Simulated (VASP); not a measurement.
# H3C2N (P2_1/c) in VASP: single point with PBE+D3(BJ)

Aim: the single point of H3C2N with PBE+D3(BJ).

Everything below comes from runs of VASP 6.6.1. Logs are shortened: lines on timing, memory, paths and dates and some standing lists are left out, and cuts for length are marked.

## (1) The cell of the first run

The structure is monoclinic, space group P2_1/c (No. 14). The conventional cell has a = 3.975 Å, b = 8.060 Å, c = 7.765 Å, α = 90.00°, β = 99.33°, γ = 90.00°. Within 1.5 Å of H (site symmetry 1) lie 1 C at 1.10 Å. Within 1.5 Å of H (site symmetry 1) lie 1 C at 1.10 Å. H (site symmetry 1) has 1 C at 1.10 Å within 1.5 Å. Within 1.5 Å of C (site symmetry 1) lie 3 H at 1.10 Å and 1 C at 1.45 Å. Within 1.6 Å of C (site symmetry 1) lie 1 N at 1.16 Å and 1 C at 1.45 Å. N (site symmetry 1) has 1 C at 1.16 Å within 1.6 Å.

## (2) Single point, PBE+D3(BJ)

INCAR reads:

```
  ALGO = Normal
  EDIFF = 1E-6
  ENCUT = 520
  GGA = PE
  ISIF = 2
  ISMEAR = 0
  IVDW = 12
  LASPH = T
  LCHARG = F
  LREAL = Auto
  LWAVE = F
  NBANDS = 50
  NELM = 100
  PREC = Accurate
  SIGMA = 0.01
```

KPOINTS reads:

```
k-points
0
Gamma
  6 4 4
```

POSCAR reads:

```
H3C2N
1.0
    3.9745417092      0.0000000000      0.0248432159
    0.0000000000      8.0599099114      0.0000000000
   -1.3067227727      0.0000000000      7.6542772828
H C N
12 8 4
Direct
    0.9003563563      0.3880530212      0.1591902341
    0.0996436437      0.8880530212      0.3408097659
    0.0996436437      0.6119469788      0.8408097659
    0.9003563563      0.1119469788      0.6591902341
    0.2456939989      0.5328504028      0.1739453849
    0.7543060011      0.0328504028      0.3260546151
    0.7543060011      0.4671495972      0.8260546151
    0.2456939989      0.9671495972      0.6739453849
    0.9517038108      0.5452819016      0.3239824193
    0.0482961892      0.0452819016      0.1760175807
    0.0482961892      0.4547180984      0.6760175807
    0.9517038108      0.9547180984      0.8239824193
    0.0870859476      0.4598524203      0.2492190687
    0.9129140524      0.9598524203      0.2507809313
    0.9129140524      0.5401475797      0.7507809313
    0.0870859476      0.0401475797      0.7492190687
    0.2989219016      0.3494423687      0.3671293146
    0.7010780984      0.8494423687      0.1328706854
    0.7010780984      0.6505576313      0.6328706854
    0.2989219016      0.1505576313      0.8671293146
    0.4695806276      0.2608284532      0.4620768584
    0.5304193724      0.7608284532      0.0379231416
    0.5304193724      0.7391715468      0.5379231416
    0.4695806276      0.2391715468      0.9620768584
```

Potentials or basis: VASP PAW PBE potentials, release 64 (H, C, N).

Command:

```sh
cat potpaw_PBE.64/H/POTCAR potpaw_PBE.64/C/POTCAR potpaw_PBE.64/N/POTCAR > POTCAR
mpirun -np 1 vasp_std > vasp.out
```

OUTCAR:

```text
EDIFF = 1E-6
   ENCUT = 520
   GGA = PE
   ISIF = 2
   ISMEAR = 0
   IVDW = 12
   LASPH = T
   LREAL = Auto
   NELM = 100
   PREC = Accurate
 IVDW          = 12

 ion  position               nearest neighbor table
   1  0.900  0.388  0.159-  13 1.10
   2  0.100  0.888  0.341-  14 1.10
   3  0.100  0.612  0.841-  15 1.10
   4  0.900  0.112  0.659-  16 1.10
   5  0.246  0.533  0.174-  13 1.10
   6  0.754  0.033  0.326-  14 1.10
   7  0.754  0.467  0.826-  15 1.10
   8  0.246  0.967  0.674-  16 1.10
   9  0.952  0.545  0.324-  13 1.10
  10  0.048  0.045  0.176-  14 1.10
  11  0.048  0.455  0.676-  15 1.10
  12  0.952  0.955  0.824-  16 1.10
  13  0.087  0.460  0.249-   9 1.10   5 1.10   1 1.10  17 1.45
  14  0.913  0.960  0.251-  10 1.10   6 1.10   2 1.10  18 1.45
  15  0.913  0.540  0.751-  11 1.10   7 1.10   3 1.10  19 1.45
  16  0.087  0.040  0.749-  12 1.10   8 1.10   4 1.10  20 1.45
  17  0.299  0.349  0.367-  21 1.16  13 1.45
  18  0.701  0.849  0.133-  22 1.16  14 1.45
  19  0.701  0.651  0.633-  23 1.16  15 1.45
  20  0.299  0.151  0.867-  24 1.16  16 1.45
  21  0.470  0.261  0.462-  17 1.16
  22  0.530  0.761  0.038-  18 1.16
  23  0.530  0.739  0.538-  19 1.16
  24  0.470  0.239  0.962-  20 1.16

  LATTYP: Found a simple monoclinic cell.
 ALAT       =     3.9746193508
 B/A-ratio  =     2.0278444802
 C/A-ratio  =     1.9536504165
 COS(beta)  =    -0.1621187051

  Lattice vectors:

 A1 = (   3.9745417092,   0.0000000000,   0.0248432159)
 A2 = (   0.0000000000,   8.0599099114,   0.0000000000)
 A3 = (  -1.3067227727,   0.0000000000,   7.6542772828)

Analysis of symmetry for initial positions (statically):
=====================================================================
 Subroutine PRICEL returns:
 Original cell was already a primitive cell.

 Routine SETGRP: Setting up the symmetry group for a
 simple monoclinic supercell.

 Subroutine GETGRP returns: Found  4 space group operations
 (whereof  2 operations were pure point group operations)
 out of a pool of  4 trial point group operations.

The static configuration has the point symmetry S_2 .
 The point group associated with its full space group is C_2h.

Analysis of symmetry for dynamics (positions and initial velocities):
=====================================================================
 Subroutine PRICEL returns:
 Original cell was already a primitive cell.

 Routine SETGRP: Setting up the symmetry group for a
 simple monoclinic supercell.

 Subroutine GETGRP returns: Found  4 space group operations
 (whereof  2 operations were pure point group operations)
 out of a pool of  4 trial point group operations.

The dynamic configuration has the point symmetry S_2 .
 The point group associated with its full space group is C_2h.

 Subroutine INISYM returns: Found  4 space group operations
 (whereof  2 operations are pure point group operations),
 and found     1 'primitive' translations

----------------------------------------------------------------------------------------

                                     Primitive cell

  volume of cell :     245.4622

  direct lattice vectors                    reciprocal lattice vectors
     3.974541709  0.000000000  0.024843216     0.251333141  0.000000000  0.042907087
     0.000000000  8.059909911  0.000000000     0.000000000  0.124070866  0.000000000
    -1.306722773  0.000000000  7.654277283    -0.000815743  0.000000000  0.130506645

  length of vectors
     3.974619351  8.059909911  7.765016750     0.254969343  0.124070866  0.130509195

  position of ions in fractional coordinates (direct lattice)
     0.900356356  0.388053021  0.159190234
     0.099643644  0.888053021  0.340809766
     0.099643644  0.611946979  0.840809766
     0.900356356  0.111946979  0.659190234
     0.245693999  0.532850403  0.173945385
     0.754306001  0.032850403  0.326054615
[... 16 lines left out ...]
     0.530419372  0.739171547  0.537923142
     0.469580628  0.239171547  0.962076858

  ion indices of the primitive-cell ions
   primitive index   ion index
                 1           1
                 2           2
                 3           3
                 4           4
                 5           5
                 6           6
[... 16 lines left out ...]
                23          23
                24          24

----------------------------------------------------------------------------------------

 KPOINTS: k-points

Automatic generation of k-mesh.
 Grid dimensions read from file:
 generate k-points for:    6    4    4

 Generating k-lattice:

  Cartesian coordinates                     Fractional coordinates (reciprocal lattice)
     0.041888857  0.000000000  0.007151181     0.166666667  0.000000000  0.000000000
     0.000000000  0.031017716  0.000000000     0.000000000  0.250000000  0.000000000
    -0.000203936  0.000000000  0.032626661    -0.000000000  0.000000000  0.250000000

  Length of vectors
     0.042494890  0.031017716  0.032627299

  Shift w.r.t. Gamma in fractional coordinates (k-lattice)
     0.000000000  0.000000000  0.000000000

 Subroutine IBZKPT returns following result:
 ===========================================

 Found     42 irreducible k-points:

 Following reciprocal coordinates:
            Coordinates               Weight
  0.000000  0.000000  0.000000      1.000000
  0.166667  0.000000  0.000000      2.000000
  0.333333  0.000000  0.000000      2.000000
  0.500000  0.000000  0.000000      1.000000
  0.000000  0.250000  0.000000      2.000000
  0.166667  0.250000  0.000000      4.000000
[... 16 lines left out ...]
 -0.333333  0.250000  0.250000      4.000000
 -0.166667  0.250000  0.250000      4.000000
 [... further k-points ...]
   k-points           NKPTS =     42   k-points in BZ     NKDIM =     42   number of bands    NBANDS=     50
   number of dos      NEDOS =    301   number of ions     NIONS =     24
   total plane-waves  NPLWV = 108000
   dimension x,y,z NGX =    30 NGY =   60 NGZ =   60
   dimension x,y,z NGXF=    60 NGYF=  120 NGZF=  120
   ions per type =              12   8   4
   NGX,Y,Z   is equivalent  to a cutoff of  12.55, 12.38, 12.85 a.u.
   NGXF,Y,Z  is equivalent  to a cutoff of  25.10, 24.75, 25.69 a.u.
 SYSTEM =  unknown system
   PREC   = accura    normal or accurate (medium, high low for compatibility)
   ISTART =      0    job   : 0-new  1-cont  2-samecut
   ICHARG =      2    charge: 1-file 2-atom 10-const
   ISPIN  =      1    spin polarized calculation?
   LNONCOLLINEAR =      F non collinear calculations
   LSORBIT =      F    spin-orbit coupling
   LASPH  =      T    aspherical Exc in radial PAW
   ENCUT  =  520.0 eV  38.22 Ry    6.18 a.u.   7.39 14.99 14.44*2*pi/ulx,y,z
   NELM   =    100;   NELMIN=  2; NELMDL= -5     # of ELM steps
   EDIFF  = 0.1E-05   stopping-criterion for ELM
   LREAL  =      T    real-space projection
   EDIFFG = 0.1E-04   stopping-criterion for IOM
   NSW    =      0    number of steps for IOM
   IBRION =     -1    ionic relax: 0-MD 1-quasi-New 2-CG
   NFREE  =      0    steps in history (QN), initial steepest desc. (CG)
   ISIF   =      2    stress and relaxation
   ISYM   =      2    0-nonsym 1-usesym 2-fastsym
   POTIM  = 0.5000    time-step for ionic-motion
   TEBEG  =    0.0;   TEEND  =   0.0 temperature during run
   PSTRESS=    0.0 pullay stress
   NELECT =      64.0000    total number of electrons
   NUPDOWN=      -1.0000    fix difference up-down
   EMIN   =  10.00;   EMAX   =-10.00  energy-range for DOS
   EFERMI =   0.00;   METHOD = LEGACY
   ISMEAR =     0;   SIGMA  =   0.01  broadening in eV -4-tet -1-fermi 0-gaus
   EFERMI_NEDOS =   21; number of points for ismear=-14 and -15
   IALGO  =     38    algorithm
   IMIX   =      4    mixing-type and parameters
     AMIX     =   0.40;   BMIX     =  1.00
     AMIX_MAG =   1.60;   BMIX_MAG =  1.00
  volume/ion in A,a.u.               =      10.23        69.02
  Fermi-wavevector in a.u.,A,eV,Ry     =   1.045859  1.976388 14.882349  1.093822
  Thomas-Fermi vector in A             =   2.180673
   LORBIT       =      0    0 simple, 1 ext, 2 COOP (PROOUT), +10 PAW based schemes
   GGA     = PE    functional components
   LHFCALC =     F    Hartree Fock is set to
   AEXX    =    0.0000 exact exchange contribution
   IVDW    =    12    specifies the selected vdW correction
   LEPSILON=     F    determine dielectric tensor
   LRPA    =     F    only Hartree local field effects (RPA)
 non-spin polarized calculation
 Gauss-broadening in eV      SIGMA  =   0.01
  energy-cutoff  :      520.00
  volume of cell :      245.46
 maximum number of plane-waves:      6650
 NGX is ok and might be reduce to    30

 number of electron      64.0000001 magnetization

 Free energy of the ion-electron system (eV)
  ---------------------------------------------------
  ext. energy  EPLUGINS =         0.00000000
  ---------------------------------------------------
  free energy    TOTEN  =      -147.79436792 eV

  energy without entropy =     -147.79436792  energy(sigma->0) =     -147.79436792

 E-fermi :  -3.3505     XC(G=0):  -7.7471

 val. band max:       -3.4344931710   @ k =  -0.3333   0.0000   0.2500
 cond. band min:       3.3036131343   @ k =   0.0000   0.0000   0.0000
 fundamental gap:      6.7381063053
 Fermi energy:        -3.3504502076

 k-point     1 :       0.0000    0.0000    0.0000
  band No.  band energies     occupation
      1     -18.5088      2.00000
      2     -18.4121      2.00000
      3     -18.3951      2.00000
      4     -18.3627      2.00000
      5     -14.6819      2.00000
      6     -14.6375      2.00000
[... 36 lines left out ...]
     43       6.2191      0.00000
     44       6.7155      0.00000

 k-point     2 :       0.1667    0.0000    0.0000
  band No.  band energies     occupation
      1     -18.4862      2.00000
      2     -18.4020      2.00000
      3     -18.3842      2.00000
      4     -18.3516      2.00000
      5     -14.6510      2.00000
      6     -14.6221      2.00000
[... 36 lines left out ...]
     43       6.5630      0.00000
     44       6.6905      0.00000

 k-point     3 :       0.3333    0.0000    0.0000
  band No.  band energies     occupation
      1     -18.4382      2.00000
      2     -18.3815      2.00000
      3     -18.3641      2.00000
      4     -18.3292      2.00000
      5     -14.6443      2.00000
      6     -14.5868      2.00000
[... 36 lines left out ...]
     43       6.5241      0.00000
     44       6.7243      0.00000

 k-point     4 :       0.5000    0.0000    0.0000
  band No.  band energies     occupation
      1     -18.4116      2.00000
      2     -18.3711      2.00000
      3     -18.3559      2.00000
      4     -18.3180      2.00000
      5     -14.6530      2.00000
      6     -14.5534      2.00000
[... 882 lines left out ...]
     43       6.5152      0.00000
     44       6.8804      0.00000

 k-point    23 :      -0.3333    0.2500    0.2500
  band No.  band energies     occupation
      1     -18.4303      2.00000
      2     -18.3935      2.00000
      3     -18.3521      2.00000
      4     -18.3373      2.00000
      5     -14.6096      2.00000
      6     -14.5781      2.00000
[... 36 lines left out ...]
     43       6.6533      0.00000
     44       6.8671      0.00000

 k-point    24 :      -0.1667    0.2500    0.2500
  band No.  band energies     occupation
      1     -18.4714      2.00000
      2     -18.4220      2.00000
      3     -18.3728      2.00000
      4     -18.3582      2.00000
      5     -14.6442      2.00000
      6     -14.6214      2.00000
[... 36 lines left out ...]
     43       6.2642      0.00000
     44       6.5839      0.00000

 [... further k-points ...]

 [bands above 44 left out]

------------------------ aborting loop because EDIFF is reached ----------------------------------------

 Edisp (eV)   -1.55829

 E8    (eV) :    -0.3772

  FORCE on cell =-STRESS in cart. coord.  units (eV):
  Direction    XX          YY          ZZ          XY          YZ          ZX
  --------------------------------------------------------------------------------------
  -------------------------------------------------------------------------------------
  Total       0.24225     0.54030     0.54682     0.00000     0.00000     0.55141
  in kB       1.58122     3.52662     3.56920     0.00000     0.00000     3.59915
  external pressure =        2.89 kB  Pullay stress =        0.00 kB

 VOLUME and BASIS-vectors are now :
 -----------------------------------------------------------------------------
  energy-cutoff  :      520.00
  volume of cell :      245.46
      direct lattice vectors                 reciprocal lattice vectors
     3.974541709  0.000000000  0.024843216     0.251333141  0.000000000  0.042907087
     0.000000000  8.059909911  0.000000000     0.000000000  0.124070866  0.000000000
    -1.306722773  0.000000000  7.654277283    -0.000815743  0.000000000  0.130506645

 POSITION                                       TOTAL-FORCE (eV/Angst)
 -----------------------------------------------------------------------------------
      3.37049      3.12767      1.24085        -0.016571     -0.015354     -0.018536
     -0.04931      7.15763      2.61113         0.016571     -0.015354      0.018536
     -0.70267      4.93224      6.43827         0.016571      0.015354      0.018536
      2.71713      0.90228      5.06799        -0.016571      0.015354     -0.018536
      0.74922      4.29473      1.33753         0.017000      0.014369     -0.014152
      2.57196      0.26477      2.51445        -0.017000      0.014369      0.014152
[... 16 lines left out ...]
      1.40526      5.95766      4.13059        -0.198957      0.255113     -0.260978
      0.60920      1.92770      7.37567         0.198957      0.255113      0.260978
 -----------------------------------------------------------------------------------
    total drift:                               -0.000000     -0.000000      0.000000

  FREE ENERGIE OF THE ION-ELECTRON SYSTEM (eV)
  ---------------------------------------------------
  free  energy   TOTEN  =      -149.3526569161 eV

  energy  without entropy=     -149.3526569161  energy(sigma->0) =     -149.35265692
```

Run time: 17 min. Hardware: 1 thread of Intel Xeon Platinum 8488C (Sapphire Rapids), shared host; peak memory 0.5 GiB.

Results:

- Free energy: -149.3527 eV
- Pressure: 0.3 GPa
- Largest force: 0.416 eV/Å
- Band gap on the k mesh: 6.74 eV (least direct gap 6.81 eV)
- Dispersion energy per atom: -0.065 eV

Forces on the atoms (eV/Å):
```
H   -0.017 -0.015 -0.019
H    0.017 -0.015  0.019
H    0.017  0.015  0.019
H   -0.017  0.015 -0.019
H    0.017  0.014 -0.014
H   -0.017  0.014  0.014
H   -0.017 -0.014  0.014
H    0.017 -0.014 -0.014
H   -0.014  0.016  0.014
H    0.014  0.016 -0.014
H    0.014 -0.016 -0.014
H   -0.014 -0.016  0.014
C    0.017 -0.021  0.012
C   -0.017 -0.021 -0.012
C   -0.017  0.021 -0.012
C    0.017  0.021  0.012
C   -0.199  0.256 -0.258
C    0.199  0.256  0.258
C    0.199 -0.256  0.258
C   -0.199 -0.256 -0.258
N    0.199 -0.255  0.261
N   -0.199 -0.255 -0.261
N   -0.199  0.255 -0.261
N    0.199  0.255  0.261
```

Levels at points of the mesh, in eV from the valence-band top:
```tsv
k point	band 29	band 30	band 31	band 32	band 33	band 34	band 35	band 36
(0.00, 0.00, 0.00)	-0.20	-0.12	-0.12	-0.08	6.74	6.81	7.16	7.25
(0.50, 0.00, 0.00)	-0.27	-0.21	-0.14	-0.01	6.82	6.91	7.13	7.42
(0.00, 0.50, 0.00)	-0.25	-0.25	-0.08	-0.08	6.92	6.92	6.99	6.99
(0.50, 0.50, 0.00)	-0.19	-0.19	-0.10	-0.10	7.01	7.01	7.35	7.35
(0.00, 0.00, 0.50)	-0.22	-0.22	-0.05	-0.05	6.85	6.85	7.34	7.34
(0.50, 0.00, 0.50)	-0.17	-0.17	-0.09	-0.09	7.04	7.04	7.24	7.24
(0.00, 0.50, 0.50)	-0.22	-0.22	-0.14	-0.14	7.05	7.05	7.06	7.06
(0.50, 0.50, 0.50)	-0.30	-0.30	0.00	0.00	7.17	7.17	7.30	7.30
```

A k mesh can miss the band edges. PBE gaps usually lie below the measured ones, often by a third to a half.
